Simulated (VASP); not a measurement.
# AcAs (P6_3/mmc) in VASP: single point with PBE

Aim: the single point of AcAs with PBE.

Everything below comes from runs of VASP 6.6.1. Logs are shortened: lines on timing, memory, paths and dates and some standing lists are left out, and cuts for length are marked.

## (1) The cell of the first run

Symmetry: P6_3/mmc, No. 194, hexagonal system. The conventional cell has a = 4.429 Å, b = 4.429 Å, c = 7.747 Å, α = 90.00°, β = 90.00°, γ = 120.00°. Within 4.2 Å of Ac (site symmetry -6m2) lie 6 As at 3.21 Å. Within 4.2 Å of As (site symmetry -3m) lie 6 Ac at 3.21 Å and 2 As at 3.87 Å.

## (2) Single point, PBE

Input file POSCAR:

```
AcAs
1.0
    4.4287631853      0.0000000000      0.0000000000
   -2.2143815927      3.8354214259      0.0000000000
    0.0000000000      0.0000000000      7.7468784816
Ac As
2 2
Direct
    0.3333333333      0.6666666667      0.2500000000
    0.6666666667      0.3333333333      0.7500000000
    0.0000000000      0.0000000000      0.0000000000
    0.0000000000      0.0000000000      0.5000000000
```

Input file INCAR.step1:

```
ALGO     = Normal         # electronic algorithm
EDIFF    = 1E-6           # SCF threshold, eV
ENCUT    = 520            # plane-wave cutoff, eV
GGA      = PE             # functional
ISIF     = 2              # what is computed and relaxed
ISMEAR   = 0              # smearing method
LASPH    = T              # aspherical terms in the spheres
LCHARG   = T              # write CHGCAR
LMAXMIX  = 6              # l up to which the mixer works
LREAL    = F              # projectors in reciprocal space
LWAVE    = F              # write WAVECAR
NBANDS   = 24             # bands
NELM     = 100            # most SCF steps
PREC     = Accurate       # precision mode
SIGMA    = 0.05           # smearing width, eV
```

Input file KPOINTS.step1:

```
k-points
0
Gamma
  10 10 6
```

Input file INCAR.step2:

```
ALGO     = Normal         # electronic algorithm
EDIFF    = 1E-6           # SCF threshold, eV
ENCUT    = 520            # plane-wave cutoff, eV
GGA      = PE             # functional
ICHARG   = 11             # starting density
ISIF     = 2              # what is computed and relaxed
ISMEAR   = -5             # smearing method
LASPH    = T              # aspherical terms in the spheres
LCHARG   = F              # write CHGCAR
LMAXMIX  = 6              # l up to which the mixer works
LORBIT   = 10             # projections on sites
LREAL    = F              # projectors in reciprocal space
LWAVE    = F              # write WAVECAR
NBANDS   = 24             # bands
NEDOS    = 1001           # points of the DOS
NELM     = 100            # most SCF steps
PREC     = Accurate       # precision mode
SIGMA    = 0.05           # smearing width, eV
```

Input file KPOINTS.step2:

```
k-points
0
Gamma
  15 15 9
```

Potentials or basis: VASP PAW PBE potentials, release 64 (Ac, As).

Command:

```
cat potpaw_PBE.64/Ac/POTCAR potpaw_PBE.64/As/POTCAR > POTCAR
cp INCAR.step1 INCAR
cp KPOINTS.step1 KPOINTS
mpirun -np 1 vasp_std > vasp.out
cp INCAR.step2 INCAR
cp KPOINTS.step2 KPOINTS
mpirun -np 1 vasp_std > vasp.out
```

OUTCAR:

```text
EDIFF = 1E-6
   ENCUT = 520
   GGA = PE
   ICHARG = 11
   ISIF = 2
   ISMEAR = -5
   LASPH = T
   LORBIT = 10
   LREAL = F
   NELM = 100
   PREC = Accurate

 ion  position               nearest neighbor table
   1  0.333  0.667  0.250-   3 3.21   4 3.21   3 3.21   4 3.21   3 3.21   4 3.21
   2  0.667  0.333  0.750-   3 3.21   4 3.21   3 3.21   4 3.21   3 3.21   4 3.21
   3  0.000  0.000  0.000-   1 3.21   2 3.21   2 3.21   1 3.21   2 3.21   1 3.21
   4  0.000  0.000  0.500-   1 3.21   2 3.21   2 3.21   1 3.21   2 3.21   1 3.21

  LATTYP: Found a hexagonal cell.
 ALAT       =     4.4287631853
 C/A-ratio  =     1.7492194000

  Lattice vectors:

 A1 = (   4.4287631853,   0.0000000000,   0.0000000000)
 A2 = (  -2.2143815927,   3.8354214259,   0.0000000000)
 A3 = (   0.0000000000,   0.0000000000,   7.7468784816)

Analysis of symmetry for initial positions (statically):
=====================================================================
 Subroutine PRICEL returns:
 Original cell was already a primitive cell.

 Routine SETGRP: Setting up the symmetry group for a
 hexagonal supercell.

 Subroutine GETGRP returns: Found 24 space group operations
 (whereof 12 operations were pure point group operations)
 out of a pool of 24 trial point group operations.

The static configuration has the point symmetry D_3d.
 The point group associated with its full space group is D_6h.

Analysis of symmetry for dynamics (positions and initial velocities):
=====================================================================
 Subroutine PRICEL returns:
 Original cell was already a primitive cell.

 Routine SETGRP: Setting up the symmetry group for a
 hexagonal supercell.

 Subroutine GETGRP returns: Found 24 space group operations
 (whereof 12 operations were pure point group operations)
 out of a pool of 24 trial point group operations.

The dynamic configuration has the point symmetry D_3d.
 The point group associated with its full space group is D_6h.

 Subroutine INISYM returns: Found 24 space group operations
 (whereof 12 operations are pure point group operations),
 and found     1 'primitive' translations

----------------------------------------------------------------------------------------

                                     Primitive cell

  volume of cell :     131.5898

  direct lattice vectors                    reciprocal lattice vectors
     4.428763185  0.000000000  0.000000000     0.225796675  0.130363771  0.000000000
    -2.214381593  3.835421426  0.000000000     0.000000000  0.260727542  0.000000000
     0.000000000  0.000000000  7.746878482     0.000000000  0.000000000  0.129084250

  length of vectors
     4.428763185  4.428763185  7.746878482     0.260727542  0.260727542  0.129084250

  position of ions in fractional coordinates (direct lattice)
     0.333333333  0.666666667  0.250000000
     0.666666667  0.333333333  0.750000000
     0.000000000  0.000000000  0.000000000
     0.000000000  0.000000000  0.500000000

  ion indices of the primitive-cell ions
   primitive index   ion index
                 1           1
                 2           2
                 3           3
                 4           4

----------------------------------------------------------------------------------------

 KPOINTS: k-points

Automatic generation of k-mesh.
 Grid dimensions read from file:
 generate k-points for:   15   15    9

 Generating k-lattice:

  Cartesian coordinates                     Fractional coordinates (reciprocal lattice)
     0.015053112  0.008690918  0.000000000     0.066666667  0.000000000  0.000000000
     0.000000000  0.017381836  0.000000000     0.000000000  0.066666667  0.000000000
     0.000000000  0.000000000  0.014342694     0.000000000  0.000000000  0.111111111

  Length of vectors
     0.017381836  0.017381836  0.014342694

  Shift w.r.t. Gamma in fractional coordinates (k-lattice)
     0.000000000  0.000000000  0.000000000

 TETIRR: Found   1950 inequivalent tetrahedra from    12150

 Subroutine IBZKPT returns following result:
 ===========================================

 Found    135 irreducible k-points:

 Following reciprocal coordinates:
            Coordinates               Weight
  0.000000  0.000000  0.000000      1.000000
  0.066667 -0.000000  0.000000      6.000000
  0.133333  0.000000  0.000000      6.000000
  0.200000  0.000000  0.000000      6.000000
  0.266667  0.000000  0.000000      6.000000
  0.333333 -0.000000  0.000000      6.000000
[... 16 lines left out ...]
  0.333333  0.200000  0.000000     12.000000
  0.400000  0.200000  0.000000      6.000000
 [... further k-points ...]
   k-points           NKPTS =    135   k-points in BZ     NKDIM =    135   number of bands    NBANDS=     24
   number of dos      NEDOS =   1001   number of ions     NIONS =      4
   total plane-waves  NPLWV =  77760
   dimension x,y,z NGX =    36 NGY =   36 NGZ =   60
   dimension x,y,z NGXF=    72 NGYF=   72 NGZF=  120
   ions per type =               2   2
   NGX,Y,Z   is equivalent  to a cutoff of  13.51, 13.51, 12.88 a.u.
   NGXF,Y,Z  is equivalent  to a cutoff of  27.03, 27.03, 25.75 a.u.
 SYSTEM =  unknown system
   PREC   = accura    normal or accurate (medium, high low for compatibility)
   ISTART =      0    job   : 0-new  1-cont  2-samecut
   ICHARG =     11    charge: 1-file 2-atom 10-const
   ISPIN  =      1    spin polarized calculation?
   LNONCOLLINEAR =      F non collinear calculations
   LSORBIT =      F    spin-orbit coupling
   LASPH  =      T    aspherical Exc in radial PAW
   ENCUT  =  520.0 eV  38.22 Ry    6.18 a.u.   8.23  8.23 14.40*2*pi/ulx,y,z
   NELM   =    100;   NELMIN=  2; NELMDL=  0     # of ELM steps
   EDIFF  = 0.1E-05   stopping-criterion for ELM
   LREAL  =      F    real-space projection
   EDIFFG = 0.1E-04   stopping-criterion for IOM
   NSW    =      0    number of steps for IOM
   IBRION =     -1    ionic relax: 0-MD 1-quasi-New 2-CG
   NFREE  =      0    steps in history (QN), initial steepest desc. (CG)
   ISIF   =      2    stress and relaxation
   ISYM   =      2    0-nonsym 1-usesym 2-fastsym
   POTIM  = 0.5000    time-step for ionic-motion
   TEBEG  =    0.0;   TEEND  =   0.0 temperature during run
   PSTRESS=    0.0 pullay stress
   NELECT =      32.0000    total number of electrons
   NUPDOWN=      -1.0000    fix difference up-down
   EMIN   =  10.00;   EMAX   =-10.00  energy-range for DOS
   EFERMI =   0.00;   METHOD = LEGACY
   ISMEAR =    -5;   SIGMA  =   0.05  broadening in eV -4-tet -1-fermi 0-gaus
   EFERMI_NEDOS =   21; number of points for ismear=-14 and -15
   IALGO  =     38    algorithm
   IMIX   =      4    mixing-type and parameters
     AMIX     =   0.40;   BMIX     =  1.00
     AMIX_MAG =   1.60;   BMIX_MAG =  1.00
  volume/ion in A,a.u.               =      32.90       222.00
  Fermi-wavevector in a.u.,A,eV,Ry     =   1.021843  1.931003 14.206694  1.044163
  Thomas-Fermi vector in A             =   2.155490
   LORBIT       =     10    0 simple, 1 ext, 2 COOP (PROOUT), +10 PAW based schemes
   GGA     = PE    functional components
   LHFCALC =     F    Hartree Fock is set to
   AEXX    =    0.0000 exact exchange contribution
   IVDW    =     0    specifies the selected vdW correction
   LEPSILON=     F    determine dielectric tensor
   LRPA    =     F    only Hartree local field effects (RPA)
 non-spin polarized calculation
 Fermi weights with tetrahedron method with Bloechl corrections
  energy-cutoff  :      520.00
  volume of cell :      131.59
 maximum number of plane-waves:      3576
 NGX is ok and might be reduce to    36

 number of electron      31.9999999 magnetization

 Free energy of the ion-electron system (eV)
  ---------------------------------------------------
  ext. energy  EPLUGINS =         0.00000000
  ---------------------------------------------------
  free energy    TOTEN  =       -23.00159572 eV

  energy without entropy =      -23.00159572  energy(sigma->0) =      -23.00159572

 E-fermi :   5.3733     XC(G=0):  -9.4690

 val. band max:        5.4197085501   @ k =   0.0667   0.0667   0.0000
 cond. band min:       5.3004405741   @ k =   0.4000  -0.0000   0.0000
 fundamental gap:     -0.1192679760
 Fermi energy:         5.3732506332

 k-point     1 :       0.0000    0.0000    0.0000
  band No.  band energies     occupation
      1     -29.7023      2.00000
      2     -29.6884      2.00000
      3      -9.9441      2.00000
      4      -9.3285      2.00000
      5      -9.3285      2.00000
      6      -9.3057      2.00000
[... 16 lines left out ...]
     23       7.6596      0.00000
     24      10.1382      0.00000

 k-point     2 :       0.0667   -0.0000    0.0000
  band No.  band energies     occupation
      1     -29.7015      2.00000
      2     -29.6878      2.00000
      3      -9.9303      2.00000
      4      -9.3565      2.00000
      5      -9.3377      2.00000
      6      -9.3314      2.00000
[... 16 lines left out ...]
     23       8.0673      0.00000
     24       9.9223      0.00000

 k-point     3 :       0.1333    0.0000    0.0000
  band No.  band energies     occupation
      1     -29.6990      2.00000
      2     -29.6861      2.00000
      3      -9.8901      2.00000
      4      -9.4450      2.00000
      5      -9.3943      2.00000
      6      -9.3598      2.00000
[... 16 lines left out ...]
     23       8.7068      0.00000
     24       9.4179      0.00000

 k-point     4 :       0.2000    0.0000    0.0000
  band No.  band energies     occupation
      1     -29.6953      2.00000
      2     -29.6837      2.00000
      3      -9.8277      2.00000
      4      -9.5734      2.00000
      5      -9.4784      2.00000
      6      -9.3885      2.00000
[... 16 lines left out ...]
     23       8.9738      0.00000
     24       9.3682      0.00000

 k-point     5 :       0.2667    0.0000    0.0000
  band No.  band energies     occupation
      1     -29.6909      2.00000
      2     -29.6810      2.00000
      3      -9.7497      2.00000
      4      -9.7115      2.00000
      5      -9.5708      2.00000
      6      -9.4191      2.00000
[... 451 lines left out ...]
 k-point    22 :       0.2667    0.2000    0.0000
  band No.  band energies     occupation
      1     -29.6820      2.00000
      2     -29.6764      2.00000
      3      -9.8820      2.00000
      4      -9.6897      2.00000
      5      -9.5751      2.00000
      6      -9.5135      2.00000
[... 16 lines left out ...]
     23       9.6204      0.00000
     24       9.8534      0.00000

 k-point    23 :       0.3333    0.2000    0.0000
  band No.  band energies     occupation
      1     -29.6794      2.00000
      2     -29.6757      2.00000
      3      -9.9260      2.00000
      4      -9.7033      2.00000
      5      -9.5584      2.00000
      6      -9.5125      2.00000
[... 16 lines left out ...]
     23       9.6726      0.00000
     24      10.0147      0.00000

 k-point    24 :       0.4000    0.2000    0.0000
  band No.  band energies     occupation
      1     -29.6784      2.00000
      2     -29.6755      2.00000
      3      -9.9413      2.00000
      4      -9.7055      2.00000
      5      -9.5769      2.00000
      6      -9.4905      2.00000
[... 16 lines left out ...]
     23      10.0506      0.00000
     24      10.0922      0.00000

 [... further k-points ...]

------------------------ aborting loop because EDIFF is reached ----------------------------------------

  FORCE on cell =-STRESS in cart. coord.  units (eV):
  Direction    XX          YY          ZZ          XY          YZ          ZX
  --------------------------------------------------------------------------------------
  -------------------------------------------------------------------------------------
  Total        0.0624160      0.0624160      0.0789409     -0.0000000      0.0000000     -0.0000000
  in kB        0.7599484      0.7599484      0.9611478     -0.0000000      0.0000000     -0.0000000
  external PRESSURE =       0.8270149 kB  Pullay stress =       0.0000000 kB

 VOLUME and BASIS-vectors are now :
 -----------------------------------------------------------------------------
  energy-cutoff  :      520.00
  volume of cell :      131.59
      direct lattice vectors                 reciprocal lattice vectors
     4.428763185  0.000000000  0.000000000     0.225796675  0.130363771  0.000000000
    -2.214381593  3.835421426  0.000000000     0.000000000  0.260727542  0.000000000
     0.000000000  0.000000000  7.746878482     0.000000000  0.000000000  0.129084250

 POSITION                                       TOTAL-FORCE (eV/Angst)
 -----------------------------------------------------------------------------------
     -0.00000      2.55695      1.93672        -0.000000     -0.000000      0.000000
      2.21438      1.27847      5.81016         0.000000      0.000000      0.000000
      0.00000      0.00000      0.00000        -0.000000     -0.000000      0.000000
      0.00000      0.00000      3.87344        -0.000000     -0.000000      0.000000
 -----------------------------------------------------------------------------------
    total drift:                               -0.000000      0.000000     -0.000000

  FREE ENERGIE OF THE ION-ELECTRON SYSTEM (eV)
  ---------------------------------------------------
  free  energy   TOTEN  =       -23.0015957237 eV

  energy  without entropy=      -23.0015957237  energy(sigma->0) =      -23.00159572

 total charge

# of ion       s       p       d       f       tot
--------------------------------------------------
    1        2.062   5.567   0.529   0.086   8.243
    2        2.062   5.567   0.529   0.086   8.243
    3        1.212   1.603   0.009   0.000   2.824
    4        1.212   1.603   0.009   0.000   2.824
--------------------------------------------------
tot          6.548  14.339   1.075   0.171  22.134
```

Run time: 3.4 min. Hardware: 1 thread of Intel Xeon 6975P-C (Granite Rapids), shared host; peak memory 0.59 GiB.

What came out:

```
Valence electrons inside the program's atomic spheres : Ac 8.24; As 2.82
```

Levels at points of the mesh, in eV from the Fermi level:
```tsv
k point	band 13	band 14	band 15	band 16	band 17	band 18	band 19	band 20
(0.00, 0.00, 0.00)	-1.38	-0.91	-0.91	0.24	0.87	1.03	1.62	1.62
```

Caveat: spin-orbit coupling is left out, which moves the levels of the heavy elements.
